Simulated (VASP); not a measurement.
# TiSi12N16 (a cell with a defect) in VASP: notebook, part 2 of 2

VASP 6.6.1.

## (3) Single point, PBE

INCAR reads:

```
SYSTEM = TiSi12N16
ALGO = Normal ; EDIFF = 1E-6
ENCUT = 520 ; GGA = PE
GGA_COMPAT = .False. ; ISIF = 2
ISMEAR = -1 ; ISYM = -1
LASPH = .True. ; LCHARG = .False.
LREAL = Auto ; LWAVE = .False.
NBANDS = 90 ; NELM = 120
PREC = Accurate ; SIGMA = 0.01
```

KPOINTS reads:

```
explicit points
4
Reciprocal
  0.25000000   0.25000000   0.25000000 2
  0.25000000   0.25000000   0.75000000 2
  0.25000000   0.75000000   0.25000000 2
  0.25000000   0.75000000   0.75000000 2
```

POSCAR reads:

```
TiSi12N16
1.0
    7.6633883300      0.0000000000      0.0000000000
   -3.8316941700      6.6366889800      0.0000000000
    0.0000000000      0.0000000000      5.8522780000
Si N Ti
12 16 1
Direct
    0.2254321400      0.8249803900      0.3743683600
    0.4070817700      0.2320450600      0.1318710100
    0.8222759200      0.5887588800      0.1276794700
    0.1758306900      0.4181363100      0.3774851300
    0.5940686200      0.7664355500      0.3750605100
    0.7729923200      0.1750219500      0.1296391200
    0.2349952800      0.8139346900      0.8742067600
    0.4016865300      0.2296270100      0.6216330200
    0.8212393300      0.5838546700      0.6233335200
    0.1511114100      0.3807929200      0.8800439500
    0.5865923700      0.7581877800      0.8749503500
    0.7698657600      0.1732454200      0.6231732400
    0.3372423500      0.6760576600      0.3756500500
    0.6633589200      0.3272828600      0.1291576900
    0.9647592500      0.6695279300      0.3757300300
    0.2902209900      0.9668952100      0.1185483200
    0.6620436300      0.6901069300      0.1246924700
    0.3326325900      0.3086204200      0.3753782200
    0.0267759400      0.3580388800      0.1401819200
    0.7006786300      0.0269898200      0.3756341900
    0.3279868400      0.6531276100      0.8733805500
    0.6598832500      0.3245791800      0.6268583800
    0.9642322900      0.6679871500      0.8756874300
    0.2895780400      0.9657760500      0.6302748800
    0.6679007200      0.6941341800      0.6254635500
    0.3270061300      0.2921680400      0.8784635400
    0.0265304800      0.3495291400      0.6168319700
    0.7193267500      0.0272139700      0.8761593100
    0.0426378600      0.0116820800     -0.1331714500
```

Potentials or basis: VASP PAW PBE potentials, release 64 (Si, N, Ti_sv).

On the command line:

```console
cat potpaw_PBE.64/Si/POTCAR potpaw_PBE.64/N/POTCAR potpaw_PBE.64/Ti_sv/POTCAR > POTCAR
mpirun -np 1 vasp_std > vasp.out
```

OUTCAR:

```text
SYSTEM = TiSi12N16
   EDIFF = 1E-6
   ENCUT = 520
   GGA = PE
   ISIF = 2
   ISMEAR = -1
   ISYM = -1
   LASPH = .True.
   LREAL = Auto
   NELM = 120
   PREC = Accurate

 ion  position               nearest neighbor table
   1  0.225  0.825  0.374-  13 1.74  15 1.74  24 1.77  16 1.77   7 2.93   7 2.93   4 2.95   3 3.05
                             2 3.06   8 3.06   9 3.07   5 3.07
   2  0.407  0.232  0.132-  14 1.72  18 1.74  26 1.75  16 1.77   8 2.87  29 2.89   3 2.98   8 2.99
                             6 3.05   1 3.06  10 3.09   4 3.13
   3  0.822  0.589  0.128-  15 1.73  14 1.75  17 1.75  23 1.75   9 2.90   9 2.95   2 2.98   6 3.00
                             1 3.05   5 3.06  11 3.08   7 3.12
   4  0.176  0.418  0.377-  19 1.71  27 1.72  13 1.73  18 1.78  10 2.92   1 2.95  10 2.95   5 2.97
                             6 3.06  12 3.07   8 3.10   2 3.13
   5  0.594  0.766  0.375-  13 1.73  20 1.74  17 1.75  25 1.76  11 2.93  11 2.93   4 2.97   3 3.06
                            12 3.07   1 3.07   6 3.07   9 3.09
   6  0.773  0.175  0.130-  19 1.74  20 1.74  14 1.75  28 1.79  12 2.89  10 2.91  12 2.96   3 3.00
                             2 3.05   4 3.06   5 3.07  11 3.15
   7  0.235  0.814  0.874-  21 1.70  24 1.76  16 1.76  23 1.80  29 2.59   1 2.93   1 2.93  11 2.93
                            10 3.05   3 3.12   9 3.12   8 3.15
   8  0.402  0.230  0.622-  22 1.73  18 1.74  26 1.76  24 1.76  29 2.80   2 2.87   2 2.99   9 3.00
                             1 3.06  12 3.06  10 3.09   4 3.10   7 3.15
   9  0.821  0.584  0.623-  15 1.74  22 1.74  25 1.76  23 1.76   3 2.90   3 2.95  12 2.97   8 3.00
[... 5 lines left out ...]
  12  0.770  0.173  0.623-  22 1.74  27 1.74  20 1.74  28 1.78   6 2.89  10 2.95   6 2.96   9 2.97
                             8 3.06   4 3.07   5 3.07  11 3.13
  13  0.337  0.676  0.376-   5 1.73   4 1.73   1 1.74
  14  0.663  0.327  0.129-   2 1.72   6 1.75   3 1.75
  15  0.965  0.670  0.376-   3 1.73   9 1.74   1 1.74
  16  0.290  0.967  0.119-   7 1.76   2 1.77   1 1.77
  17  0.662  0.690  0.125-  11 1.74   3 1.75   5 1.75
  18  0.333  0.309  0.375-   2 1.74   8 1.74   4 1.78
  19  0.027  0.358  0.140-   4 1.71   6 1.74  10 1.76
  20  0.701  0.027  0.376-   5 1.74   6 1.74  12 1.74
  21  0.328  0.653  0.873-   7 1.70  11 1.73  10 1.83
  22  0.660  0.325  0.627-   8 1.73   9 1.74  12 1.74
  23  0.964  0.668  0.876-   3 1.75   9 1.76   7 1.80
  24  0.290  0.966  0.630-   7 1.76   8 1.76   1 1.77
  25  0.668  0.694  0.625-  11 1.75   5 1.76   9 1.76
  26  0.327  0.292  0.878-   2 1.75   8 1.76  10 1.79  29 2.17
  27  0.027  0.350  0.617-   4 1.72  12 1.74  10 1.76
  28  0.719  0.027  0.876-  12 1.78   6 1.79  11 1.79
  29  0.043  0.012  0.867-  26 2.17  10 2.52   7 2.59   8 2.80   2 2.89  11 3.03

IMPORTANT INFORMATION: All symmetrisations will be switched off!
NOSYMM: (Re-)initialisation of all symmetry stuff for point group C_1.

----------------------------------------------------------------------------------------

                                     Primitive cell

  volume of cell :     297.6441

  direct lattice vectors                    reciprocal lattice vectors
     7.663388330  0.000000000  0.000000000     0.130490582  0.075338772  0.000000000
    -3.831694170  6.636688980  0.000000000     0.000000000  0.150677545  0.000000000
     0.000000000  0.000000000  5.852278000     0.000000000  0.000000000  0.170873632

  length of vectors
     7.663388330  7.663388339  5.852278000     0.150677545  0.150677545  0.170873632

  position of ions in fractional coordinates (direct lattice)
     0.225432140  0.824980390  0.374368360
     0.407081770  0.232045060  0.131871010
     0.822275920  0.588758880  0.127679470
     0.175830690  0.418136310  0.377485130
     0.594068620  0.766435550  0.375060510
     0.772992320  0.175021950  0.129639120
[... 73 lines left out ...]
   dimension x,y,z NGX =    60 NGY =   60 NGZ =   48
   dimension x,y,z NGXF=   120 NGYF=  120 NGZF=   96
   ions per type =              12  16   1
   NGX,Y,Z   is equivalent  to a cutoff of  13.02, 13.02, 13.64 a.u.
   NGXF,Y,Z  is equivalent  to a cutoff of  26.03, 26.03, 27.27 a.u.
 SYSTEM =  TiSi12N16
   PREC   = accura    normal or accurate (medium, high low for compatibility)
   ISTART =      0    job   : 0-new  1-cont  2-samecut
   ICHARG =      2    charge: 1-file 2-atom 10-const
   ISPIN  =      1    spin polarized calculation?
   LNONCOLLINEAR =      F non collinear calculations
   LSORBIT =      F    spin-orbit coupling
   LASPH  =      T    aspherical Exc in radial PAW
   ENCUT  =  520.0 eV  38.22 Ry    6.18 a.u.  14.25 14.25 10.88*2*pi/ulx,y,z
   NELM   =    120;   NELMIN=  2; NELMDL= -5     # of ELM steps
   EDIFF  = 0.1E-05   stopping-criterion for ELM
   LREAL  =      T    real-space projection
   EDIFFG = 0.1E-04   stopping-criterion for IOM
   NSW    =      0    number of steps for IOM
   IBRION =     -1    ionic relax: 0-MD 1-quasi-New 2-CG
   NFREE  =      0    steps in history (QN), initial steepest desc. (CG)
   ISIF   =      2    stress and relaxation
   ISYM   =     -1    0-nonsym 1-usesym 2-fastsym
   POTIM  = 0.5000    time-step for ionic-motion
   TEBEG  =    0.0;   TEEND  =   0.0 temperature during run
   PSTRESS=    0.0 pullay stress
   NELECT =     140.0000    total number of electrons
   NUPDOWN=      -1.0000    fix difference up-down
   EMIN   =  10.00;   EMAX   =-10.00  energy-range for DOS
   EFERMI =   0.00;   METHOD = LEGACY
   ISMEAR =    -1;   SIGMA  =   0.01  broadening in eV -4-tet -1-fermi 0-gaus
   EFERMI_NEDOS =   21; number of points for ismear=-14 and -15
   IALGO  =     38    algorithm
   IMIX   =      4    mixing-type and parameters
     AMIX     =   0.40;   BMIX     =  1.00
     AMIX_MAG =   1.60;   BMIX_MAG =  1.00
  volume/ion in A,a.u.               =      10.26        69.26
  Fermi-wavevector in a.u.,A,eV,Ry     =   1.273166  2.405935 22.054393  1.620952
  Thomas-Fermi vector in A             =   2.406005
   LORBIT       =      0    0 simple, 1 ext, 2 COOP (PROOUT), +10 PAW based schemes
   GGA     = PE    functional components
   LHFCALC =     F    Hartree Fock is set to
   AEXX    =    0.0000 exact exchange contribution
   IVDW    =     0    specifies the selected vdW correction
   LEPSILON=     F    determine dielectric tensor
   LRPA    =     F    only Hartree local field effects (RPA)
 non-spin polarized calculation
  energy-cutoff  :      520.00
  volume of cell :      297.64
 maximum number of plane-waves:      8019
 NGX is ok and might be reduce to    56
   NGX = 29   NGY = 29   NGZ = 21

 number of electron     139.9999993 magnetization

 Free energy of the ion-electron system (eV)
  ---------------------------------------------------
  ext. energy  EPLUGINS =         0.00000000
  ---------------------------------------------------
  free energy    TOTEN  =      -230.60682604 eV

  energy without entropy =     -230.60681382  energy(sigma->0) =     -230.60681993

 E-fermi :  10.7624     XC(G=0): -11.1516

 val. band max:       10.6626528924   @ k =   0.2500   0.7500   0.7500
 cond. band min:      10.8568544846   @ k =   0.2500   0.7500   0.7500
 fundamental gap:      0.1942015923
 Fermi energy:        10.7623828242

 k-point     1 :       0.2500    0.2500    0.2500
  band No.  band energies     occupation
      1     -46.2771      2.00000
      2     -22.9123      2.00000
      3     -22.7155      2.00000
      4     -22.4194      2.00000
      5     -10.3684      2.00000
      6      -9.9707      2.00000
[... 329 lines left out ...]
     81      12.9975      0.00000
     82      13.1139      0.00000
 [bands above 82 left out]

------------------------ aborting loop because EDIFF is reached ----------------------------------------

  FORCE on cell =-STRESS in cart. coord.  units (eV):
  Direction    XX          YY          ZZ          XY          YZ          ZX
  --------------------------------------------------------------------------------------
  -------------------------------------------------------------------------------------
  Total        4.1659665      5.3639351     10.1410818      0.2182355      0.0644110     -0.1838704
  in kB       22.4248272     28.8733282     54.5880553      1.1747320      0.3467156     -0.9897492
  external PRESSURE =      35.2954036 kB  Pullay stress =       0.0000000 kB

 VOLUME and BASIS-vectors are now :
 -----------------------------------------------------------------------------
  energy-cutoff  :      520.00
  volume of cell :      297.64
      direct lattice vectors                 reciprocal lattice vectors
     7.663388330  0.000000000  0.000000000     0.130490582  0.075338772  0.000000000
    -3.831694170  6.636688980  0.000000000     0.000000000  0.150677545  0.000000000
     0.000000000  0.000000000  5.852278000     0.000000000  0.000000000  0.170873632

 POSITION                                       TOTAL-FORCE (eV/Angst)
 -----------------------------------------------------------------------------------
     -1.43350      5.47514      2.19091        -0.133476     -0.116801     -0.001387
      2.23050      1.54001      0.77175        -0.177989      0.045223     -0.037484
      4.04548      3.90741      0.74722         0.054429     -0.142004     -0.063589
     -0.25471      2.77504      2.20915         0.137190     -0.002329     -0.032003
      1.61583      5.08659      2.19496         0.023671     -0.109129      0.030741
      5.25311      1.16157      0.75868         0.080702      0.163837      0.069708
[... 21 lines left out ...]
      5.40820      0.18061      5.12753         0.017585      0.032522      0.031170
      0.28199      0.07753      5.07292         0.200684     -0.114771     -0.257987
 -----------------------------------------------------------------------------------
    total drift:                               -0.007002     -0.001748     -0.002398

  FREE ENERGIE OF THE ION-ELECTRON SYSTEM (eV)
  ---------------------------------------------------
  free  energy   TOTEN  =      -230.6068260363 eV

  energy  without entropy=     -230.6068138198  energy(sigma->0) =     -230.60681993
```

Wall time 2.6 min (1 thread of Intel Xeon 6975P-C (Granite Rapids), shared host); peak memory 0.43 GiB.

Results:

| Quantity | Value |
| --- | --- |
| Free energy | -230.6068 eV |
| Pressure | 3.5 GPa |
| Largest force | 0.346 eV/Å |
| Band gap on the k mesh | 0.19 eV |

Forces on the atoms (eV/Å):
```
Si  -0.133 -0.117 -0.001
Si  -0.178  0.045 -0.037
Si   0.054 -0.142 -0.064
Si   0.137 -0.002 -0.032
Si   0.024 -0.109  0.031
Si   0.081  0.164  0.070
Si  -0.215 -0.090  0.013
Si  -0.036  0.125  0.024
Si  -0.071  0.191  0.058
Si   0.076  0.309  0.106
Si   0.144 -0.101 -0.002
Si   0.044  0.191 -0.156
N   -0.019 -0.007  0.047
N    0.044 -0.014 -0.073
N    0.137  0.078  0.080
N    0.000 -0.105  0.005
N   -0.020  0.020  0.105
N   -0.017 -0.086  0.082
N   -0.148 -0.175 -0.110
N   -0.014  0.119  0.038
N   -0.073 -0.052  0.084
N    0.104  0.017 -0.044
N    0.001  0.063  0.003
N    0.037 -0.056  0.099
N   -0.105  0.016 -0.022
N    0.095  0.013 -0.171
N   -0.166 -0.212  0.097
N    0.018  0.033  0.031
Ti   0.201 -0.115 -0.258
```

Levels at points of the mesh, in eV from the valence-band top:
| k point | band 67 | band 68 | band 69 | band 70 | band 71 | band 72 | band 73 | band 74 |
| --- | --- | --- | --- | --- | --- | --- | --- | --- |
| (0.25, 0.25, 0.25) | -4.19 | -3.95 | -0.20 | -0.01 | 0.28 | 0.78 | 0.97 | 1.34 |

Caveat: semilocal functionals underestimate gaps, and a narrow one can read as zero.

## (4) Single point, PBE

INCAR reads:

```
PREC = Accurate
ENCUT = 520
EDIFF = 1E-6
ISMEAR = -1
SIGMA = 0.01
LREAL = Auto
LASPH = T
NELM = 120
ALGO = Normal
ISIF = 2
LWAVE = F
LCHARG = F
GGA = PE
NELECT = 138.0
NBANDS = 90
GGA_COMPAT = F
ISYM = -1
```

KPOINTS is that of step 3.

POSCAR reads:

```
TiSi12N16
1.0
    7.6633883300      0.0000000000      0.0000000000
   -3.8316941700      6.6366889800      0.0000000000
    0.0000000000      0.0000000000      5.8522780000
Si N Ti
12 16 1
Direct
    0.2218361100      0.8251246000      0.3756230900
    0.4133758500      0.2382841300      0.1317398800
    0.8197541500      0.5890051100      0.1298408000
    0.1774298200      0.4059625100      0.3758945700
    0.5860981500      0.7630020500      0.3764494600
    0.7681095100      0.1697068100      0.1295150600
    0.2314047900      0.8269379200      0.8760473500
    0.4117740300      0.2379251200      0.6222107700
    0.8200686100      0.5878570500      0.6258563300
    0.1748612400      0.4190906500      0.8769874200
    0.5883743500      0.7598233000      0.8779067500
    0.7667087000      0.1696272800      0.6237067100
    0.3263746000      0.6682593600      0.3751639200
    0.6684794100      0.3283555500      0.1247593400
    0.9629473100      0.6621759500      0.3780958300
    0.2823174100      0.9735126000      0.1223768600
    0.6590231700      0.6889089200      0.1275711400
    0.3420657600      0.3122383400      0.3765721400
    0.0323911900      0.3175877500      0.1232392200
    0.6940589100      0.0246804200      0.3763941200
    0.3331869900      0.6728743100      0.8733864600
    0.6673075600      0.3279567700      0.6343178900
    0.9650771300      0.6787119300      0.8781772000
    0.2806371700      0.9730976300      0.6295071000
    0.6656639300      0.6952143000      0.6276720200
    0.3243993200      0.2980904200      0.8773517800
    0.0325035700      0.3140948200      0.6292890400
    0.7206938800      0.0245745200      0.8761334800
    0.0401189100      0.0339581900     -0.1415402000
```

On the command line:

```console
cat potpaw_PBE.64/Si/POTCAR potpaw_PBE.64/N/POTCAR potpaw_PBE.64/Ti_sv/POTCAR > POTCAR
mpirun -np 1 vasp_std > vasp.out
```

It took 3.1 min on 1 thread of Intel Xeon 6975P-C (Granite Rapids), shared host; peak memory 0.42 GiB.

The run converged. Its results:

* Free energy: -251.8376 eV
* Largest force: 0.189 eV/Å

Forces on the atoms (eV/Å):
```
Si  -0.121 -0.145 -0.001
Si  -0.065  0.088 -0.056
Si  -0.045  0.023  0.045
Si   0.015 -0.004 -0.010
Si   0.101 -0.075  0.062
Si   0.064  0.078 -0.006
Si  -0.064 -0.154  0.045
Si  -0.006  0.129 -0.006
Si  -0.059 -0.002 -0.021
Si   0.097  0.123 -0.019
Si   0.056 -0.079  0.000
Si   0.079  0.073 -0.059
N   -0.049  0.005  0.065
N    0.029 -0.011 -0.071
N    0.133  0.077 -0.073
N    0.022 -0.092 -0.027
N    0.010  0.017 -0.003
N   -0.024 -0.013  0.019
N   -0.043 -0.097  0.040
N   -0.032  0.128  0.034
N   -0.086 -0.019  0.070
N    0.013  0.009 -0.075
N    0.045  0.098 -0.078
N   -0.005 -0.053  0.062
N   -0.025  0.027 -0.032
N    0.087 -0.030  0.003
N   -0.084 -0.085  0.044
N   -0.029  0.090  0.053
Ti  -0.015 -0.105 -0.004
```

Levels at points of the mesh, in eV from the Fermi level:
```
           k point  band 65  band 66  band 67  band 68  band 69  band 70  band 71  band 72  band 73  band 74
(0.25, 0.25, 0.25)    -3.63    -3.39    -3.18    -2.98    -0.02     0.11     0.43     0.76     1.14     2.52
```

Caveat: the cell carries a net charge on a neutralising background, which shifts energy and pressure; the cell is charged against a uniform background, so pressure and absolute levels hang on convention.
